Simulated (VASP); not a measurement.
Here is a VASP 6.6.1 calculation.

Contents of INCAR:

```
SYSTEM = AsH3
PREC = Accurate
ENCUT = 500
EDIFF = 1E-7
ISMEAR = 0
SIGMA = 0.1
LREAL = .False.
LASPH = .True.
NELM = 120
ALGO = Normal
ISIF = 3
LWAVE = .False.
LCHARG = .False.
GGA = PE
IBRION = 2
NSW = 100
EDIFFG = -0.01
GGA_COMPAT = .False.
NELMIN = 4
```

Contents of KPOINTS:

```
Automatic mesh
0
Gamma
  12 12 12
  0 0 0
```

Contents of POSCAR:

```
AsH3
1.0
    3.6197252378      0.0000000000      0.0000000000
    0.0000000000      3.6197252378      0.0000000000
    0.0000000000      0.0000000000      3.6197252378
H As
3 1
Direct
    0.5000000000      0.0000000000      0.0000000000
    0.0000000000      0.5000000000      0.0000000000
    0.0000000000      0.0000000000      0.5000000000
    0.0000000000      0.0000000000      0.0000000000
```

Potentials or basis: VASP PAW PBE potentials, release 64 (H, As).

Command:

```console
$ cat potpaw_PBE.64/H/POTCAR potpaw_PBE.64/As/POTCAR > POTCAR
$ mpirun -np 1 vasp_std > vasp.out
```

Problem. Predict the space group after relaxing (to 0.1 Å).

Solution. Pm-3m (No. 221).

Problem. Estimate the band gap on the k mesh.

Solution. Zero (bands 4 and 5 overlap by 1.00 eV).

Step by step:
```tsv
step	energy change (eV)	largest force (eV/Å)	pressure (GPa)	volume (Å³)
1	0.0000	0.0000	-0.28	47.43
2	-0.0002	0.0000	-0.11	47.28
```

The PBE cell relaxation behind this (4 atoms in its input) took 22 s (wall time) on one MPI rank of Intel Xeon (Emerald Rapids). The host was shared, so the time is rough.
